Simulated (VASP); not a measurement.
# SnGeTe3 (P4/mmm) in VASP: single point with PBE

Aim: the single point of SnGeTe3 with PBE.

All numbers are computed with VASP 6.6.1; they aren't measurements. Logs are shortened: lines on timing, memory, paths and dates and some standing lists are left out, and cuts for length are marked.

**1. The cell of the first run**

It takes space group P4/mmm (No. 123, tetragonal). The conventional cell has a = 5.709 Å, b = 5.709 Å, c = 5.658 Å, α = 90.00°, β = 90.00°, γ = 90.00°. Sn (site symmetry 4/mmm) has 6 Te at 2.83 to 2.85 Å within 3.7 Å. Ge (site symmetry 4/mmm) has 12 Te at 4.02 to 4.04 Å and 8 Sn at 4.93 Å within 5.3 Å. Within 3.7 Å of Te (site symmetry 4/mmm) lie 2 Sn at 2.83 Å. Within 3.8 Å of Te (site symmetry mmm) lie 2 Sn at 2.85 Å.

The cell was generated, and may not be a known phase.

**2. Single point, PBE**

Contents of INCAR:

```
PREC = Accurate ; ENCUT = 500
EDIFF = 1E-6 ; ISMEAR = 0
SIGMA = 0.2 ; LREAL = False
LASPH = True ; NELM = 120
ALGO = Normal ; ISIF = 2
LWAVE = False ; LCHARG = False
GGA = PE ; NBANDS = 31
GGA_COMPAT = False
```

Contents of KPOINTS:

```
regular mesh
0
Gamma
  3 3 3
```

Contents of POSCAR:

```
SnGeTe3
1.0
    5.7091652219      0.0000000000      0.0000000000
    0.0000000000      5.7091652219      0.0000000000
    0.0000000000      0.0000000000      5.6575200998
Sn Ge Te
1 1 3
Direct
    0.0000000000      0.0000000000      0.0000000000
    0.5000000000      0.5000000000      0.5000000000
    0.0000000000      0.0000000000      0.5000000000
    0.0000000000      0.5000000000      0.0000000000
    0.5000000000      0.0000000000      0.0000000000
```

Potentials or basis: VASP PAW PBE potentials, release 64 (Sn_d, Ge_d, Te).

The run is started by

```sh
$ cat potpaw_PBE.64/Sn_d/POTCAR potpaw_PBE.64/Ge_d/POTCAR potpaw_PBE.64/Te/POTCAR > POTCAR
$ mpirun -np 1 vasp_std > vasp.out
```

OUTCAR:

```text
PREC = Accurate
   ENCUT = 500
   EDIFF = 1E-6
   ISMEAR = 0
   LREAL = False
   LASPH = True
   NELM = 120
   ISIF = 2
   GGA = PE

 ion  position               nearest neighbor table
   1  0.000  0.000  0.000-   3 2.83   3 2.83   5 2.85   4 2.85   4 2.85   5 2.85
   2  0.500  0.500  0.500-
   3  0.000  0.000  0.500-   1 2.83   1 2.83
   4  0.000  0.500  0.000-   1 2.85   1 2.85
   5  0.500  0.000  0.000-   1 2.85   1 2.85

  LATTYP: Found a simple tetragonal cell.
 ALAT       =     5.7091652219
 C/A-ratio  =     0.9909539976

  Lattice vectors:

 A1 = (   5.7091652219,   0.0000000000,   0.0000000000)
 A2 = (   0.0000000000,   5.7091652219,   0.0000000000)
 A3 = (   0.0000000000,   0.0000000000,   5.6575200998)

Analysis of symmetry for initial positions (statically):
=====================================================================
 Subroutine PRICEL returns:
 Original cell was already a primitive cell.

 Routine SETGRP: Setting up the symmetry group for a
 simple tetragonal supercell.

 Subroutine GETGRP returns: Found 16 space group operations
 (whereof 16 operations were pure point group operations)
 out of a pool of 16 trial point group operations.

The static configuration has the point symmetry D_4h.

Analysis of symmetry for dynamics (positions and initial velocities):
=====================================================================
 Subroutine PRICEL returns:
 Original cell was already a primitive cell.

 Routine SETGRP: Setting up the symmetry group for a
 simple tetragonal supercell.

 Subroutine GETGRP returns: Found 16 space group operations
 (whereof 16 operations were pure point group operations)
 out of a pool of 16 trial point group operations.

The dynamic configuration has the point symmetry D_4h.

 Subroutine INISYM returns: Found 16 space group operations
 (whereof 16 operations are pure point group operations),
 and found     1 'primitive' translations

----------------------------------------------------------------------------------------

                                     Primitive cell

  volume of cell :     184.4044

  direct lattice vectors                    reciprocal lattice vectors
     5.709165222  0.000000000  0.000000000     0.175156956  0.000000000  0.000000000
     0.000000000  5.709165222  0.000000000     0.000000000  0.175156956  0.000000000
     0.000000000  0.000000000  5.657520100     0.000000000  0.000000000  0.176755890

  length of vectors
     5.709165222  5.709165222  5.657520100     0.175156956  0.175156956  0.176755890

  position of ions in fractional coordinates (direct lattice)
     0.000000000  0.000000000  0.000000000
     0.500000000  0.500000000  0.500000000
     0.000000000  0.000000000  0.500000000
     0.000000000  0.500000000  0.000000000
     0.500000000  0.000000000  0.000000000

  ion indices of the primitive-cell ions
   primitive index   ion index
                 1           1
                 2           2
                 3           3
                 4           4
                 5           5

----------------------------------------------------------------------------------------

 KPOINTS: regular mesh

Automatic generation of k-mesh.
 Grid dimensions read from file:
 generate k-points for:    3    3    3

 Generating k-lattice:

  Cartesian coordinates                     Fractional coordinates (reciprocal lattice)
     0.058385652  0.000000000  0.000000000     0.333333333  0.000000000  0.000000000
     0.000000000  0.058385652  0.000000000     0.000000000  0.333333333  0.000000000
     0.000000000  0.000000000  0.058918630     0.000000000  0.000000000  0.333333333

  Length of vectors
     0.058385652  0.058385652  0.058918630

  Shift w.r.t. Gamma in fractional coordinates (k-lattice)
     0.000000000  0.000000000  0.000000000

 Subroutine IBZKPT returns following result:
 ===========================================

 Found      6 irreducible k-points:

 Following reciprocal coordinates:
            Coordinates               Weight
  0.000000  0.000000  0.000000      1.000000
  0.333333  0.000000  0.000000      4.000000
  0.333333  0.333333  0.000000      4.000000
  0.000000  0.000000  0.333333      2.000000
  0.333333  0.000000  0.333333      8.000000
  0.333333  0.333333  0.333333      8.000000
   k-points           NKPTS =      6   k-points in BZ     NKDIM =      6   number of bands    NBANDS=     31
   number of dos      NEDOS =    301   number of ions     NIONS =      5
   total plane-waves  NPLWV =  74088
   dimension x,y,z NGX =    42 NGY =   42 NGZ =   42
   dimension x,y,z NGXF=    84 NGYF=   84 NGZF=   84
   ions per type =               1   1   3
   NGX,Y,Z   is equivalent  to a cutoff of  12.23, 12.23, 12.34 a.u.
   NGXF,Y,Z  is equivalent  to a cutoff of  24.46, 24.46, 24.68 a.u.
 SYSTEM =  unknown system
   PREC   = accura    normal or accurate (medium, high low for compatibility)
   ISTART =      0    job   : 0-new  1-cont  2-samecut
   ICHARG =      2    charge: 1-file 2-atom 10-const
   ISPIN  =      1    spin polarized calculation?
   LNONCOLLINEAR =      F non collinear calculations
   LSORBIT =      F    spin-orbit coupling
   LASPH  =      T    aspherical Exc in radial PAW
   ENCUT  =  500.0 eV  36.75 Ry    6.06 a.u.  10.41 10.41 10.31*2*pi/ulx,y,z
   NELM   =    120;   NELMIN=  2; NELMDL= -5     # of ELM steps
   EDIFF  = 0.1E-05   stopping-criterion for ELM
   LREAL  =      F    real-space projection
   EDIFFG = 0.1E-04   stopping-criterion for IOM
   NSW    =      0    number of steps for IOM
   IBRION =     -1    ionic relax: 0-MD 1-quasi-New 2-CG
   NFREE  =      0    steps in history (QN), initial steepest desc. (CG)
   ISIF   =      2    stress and relaxation
   ISYM   =      2    0-nonsym 1-usesym 2-fastsym
   POTIM  = 0.5000    time-step for ionic-motion
   TEBEG  =    0.0;   TEEND  =   0.0 temperature during run
   PSTRESS=    0.0 pullay stress
   NELECT =      46.0000    total number of electrons
   NUPDOWN=      -1.0000    fix difference up-down
   EMIN   =  10.00;   EMAX   =-10.00  energy-range for DOS
   EFERMI =   0.00;   METHOD = LEGACY
   ISMEAR =     0;   SIGMA  =   0.20  broadening in eV -4-tet -1-fermi 0-gaus
   EFERMI_NEDOS =   21; number of points for ismear=-14 and -15
   IALGO  =     38    algorithm
   IMIX   =      4    mixing-type and parameters
     AMIX     =   0.40;   BMIX     =  1.00
     AMIX_MAG =   1.60;   BMIX_MAG =  1.00
  volume/ion in A,a.u.               =      36.88       248.88
  Fermi-wavevector in a.u.,A,eV,Ry     =   1.030553  1.947463 14.449924  1.062039
  Thomas-Fermi vector in A             =   2.164657
   LORBIT       =      0    0 simple, 1 ext, 2 COOP (PROOUT), +10 PAW based schemes
   GGA     = PE    functional components
   LHFCALC =     F    Hartree Fock is set to
   AEXX    =    0.0000 exact exchange contribution
   IVDW    =     0    specifies the selected vdW correction
   LEPSILON=     F    determine dielectric tensor
   LRPA    =     F    only Hartree local field effects (RPA)
 non-spin polarized calculation
 Gauss-broadening in eV      SIGMA  =   0.20
  energy-cutoff  :      500.00
  volume of cell :      184.40
 maximum number of plane-waves:      4697
 NGX is ok and might be reduce to    42

 number of electron      45.9999975 magnetization

 Free energy of the ion-electron system (eV)
  ---------------------------------------------------
  ext. energy  EPLUGINS =         0.00000000
  ---------------------------------------------------
  free energy    TOTEN  =       -14.47503202 eV

  energy without entropy =      -14.26442381  energy(sigma->0) =      -14.36972792

 E-fermi :   3.8982     XC(G=0):  -8.6069

 val. band max:        3.8923253594   @ k =   0.3333   0.3333   0.3333
 cond. band min:       3.9053780117   @ k =   0.3333   0.3333   0.3333
 fundamental gap:      0.0130526523
 Fermi energy:         3.8981993984

 k-point     1 :       0.0000    0.0000    0.0000
  band No.  band energies     occupation
      1     -22.0508      2.00000
      2     -22.0501      2.00000
      3     -22.0501      2.00000
      4     -22.0494      2.00000
      5     -22.0491      2.00000
      6     -17.4218      2.00000
[... 23 lines left out ...]
     30       8.2882      0.00000
     31       8.3817      0.00000

 k-point     2 :       0.3333    0.0000    0.0000
  band No.  band energies     occupation
      1     -22.0508      2.00000
      2     -22.0501      2.00000
      3     -22.0501      2.00000
      4     -22.0494      2.00000
      5     -22.0492      2.00000
      6     -17.4214      2.00000
[... 23 lines left out ...]
     30       9.5514      0.00000
     31       9.8101      0.00000

 k-point     3 :       0.3333    0.3333    0.0000
  band No.  band energies     occupation
      1     -22.0507      2.00000
      2     -22.0501      2.00000
      3     -22.0501      2.00000
      4     -22.0493      2.00000
      5     -22.0492      2.00000
      6     -17.4209      2.00000
[... 23 lines left out ...]
     30       9.6702      0.00000
     31      10.0351      0.00000

 k-point     4 :       0.0000    0.0000    0.3333
  band No.  band energies     occupation
      1     -22.0507      2.00000
      2     -22.0501      2.00000
      3     -22.0501      2.00000
      4     -22.0494      2.00000
      5     -22.0492      2.00000
      6     -17.4198      2.00000
[... 23 lines left out ...]
     30       9.5941      0.00000
     31       9.8681      0.00000

 k-point     5 :       0.3333    0.0000    0.3333
  band No.  band energies     occupation
      1     -22.0507      2.00000
      2     -22.0501      2.00000
      3     -22.0501      2.00000
      4     -22.0494      2.00000
      5     -22.0492      2.00000
      6     -17.4194      2.00000
[... 23 lines left out ...]
     30       9.6967      0.00000
     31       9.9964      0.00000

 k-point     6 :       0.3333    0.3333    0.3333
  band No.  band energies     occupation
      1     -22.0507      2.00000
      2     -22.0501      2.00000
      3     -22.0501      2.00000
      4     -22.0493      2.00000
      5     -22.0492      2.00000
      6     -17.4189      2.00000
[... 23 lines left out ...]
     30       8.5126      0.00000
     31       9.9443      0.00000

------------------------ aborting loop because EDIFF is reached ----------------------------------------

  FORCE on cell =-STRESS in cart. coord.  units (eV):
  Direction    XX          YY          ZZ          XY          YZ          ZX
  --------------------------------------------------------------------------------------
  -------------------------------------------------------------------------------------
  Total        0.0120045      0.0120045      0.6767867      0.0000000      0.0000000     -0.0000000
  in kB        0.1042994      0.1042994      5.8801859      0.0000000      0.0000000     -0.0000000
  external PRESSURE =       2.0295949 kB  Pullay stress =       0.0000000 kB

 VOLUME and BASIS-vectors are now :
 -----------------------------------------------------------------------------
  energy-cutoff  :      500.00
  volume of cell :      184.40
      direct lattice vectors                 reciprocal lattice vectors
     5.709165222  0.000000000  0.000000000     0.175156956  0.000000000  0.000000000
     0.000000000  5.709165222  0.000000000     0.000000000  0.175156956  0.000000000
     0.000000000  0.000000000  5.657520100     0.000000000  0.000000000  0.176755890

 POSITION                                       TOTAL-FORCE (eV/Angst)
 -----------------------------------------------------------------------------------
      0.00000      0.00000      0.00000         0.000000      0.000000      0.000000
      2.85458      2.85458      2.82876         0.000000      0.000000      0.000000
      0.00000      0.00000      2.82876         0.000000      0.000000      0.000000
      0.00000      2.85458      0.00000         0.000000      0.000000      0.000000
      2.85458      0.00000      0.00000         0.000000      0.000000      0.000000
 -----------------------------------------------------------------------------------
    total drift:                                0.000000      0.000000     -0.000000

  FREE ENERGIE OF THE ION-ELECTRON SYSTEM (eV)
  ---------------------------------------------------
  free  energy   TOTEN  =       -14.4750320248 eV

  energy  without entropy=      -14.2644238059  energy(sigma->0) =      -14.36972792
```

It took 43 s on 1 thread of Intel Xeon (Emerald Rapids), shared host; peak memory 0.27 GiB.

Results:

```yaml
Free_energy: -14.4750 eV
Pressure: 0.2 GPa
Band_gap_on_the_k_mesh: zero (bands 23 and 24 overlap by 0.73 eV)
```

Stress tensor (GPa, compression positive):
```
0.01 0.00 0.00
0.00 0.01 0.00
0.00 0.00 0.59
```

Caveat: the k points lie up to 0.37 Å⁻¹ apart, too coarse for converged energies and pressures of a metal; spin-orbit coupling is left out, which moves the levels of the heavy elements.
